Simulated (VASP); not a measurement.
**ZnSe: vibrations by perturbation theory with LDA**

The system is ZnSe.

```
Zn Se
1.0
     0.00000    2.78376    2.78376
     2.78376    0.00000    2.78376
     2.78376    2.78376    0.00000
Zn Se
1 1
Direct
  0.00000 0.00000 0.00000
  0.75000 0.75000 0.75000
```

* Program: VASP 6.6.1
* Task: vibrations by perturbation theory
* Functional: LDA
* Potentials or basis: VASP PAW LDA potentials, release 64 (Zn, Se)
* Cutoff: 520 eV
* k mesh: 8 × 8 × 8
* Occupations: gaussian, width 0.01 eV
* Spin: no spin polarisation
* Dipole correction: no
* Further INCAR settings: ALGO = Normal; EDIFF = 1e-08; NBANDS = 16; IBRION = 8; NSW = 1

```
Highest phonon frequency at Γ, LO-TO splitting left out : 219 cm⁻¹
```

Phonon frequencies in cm⁻¹ (negative: imaginary):
| q point | frequencies |
| --- | --- |
| (0.000, 0.000, 0.000) | -1 -1 -1 219 219 219 |

It took 3.1 min on 1 thread of Intel(R) Xeon(R) Platinum 8259CL CPU @ 2.50GHz (Skylake/Cascade Lake), with other jobs on the host, peak memory 0.29 GiB.
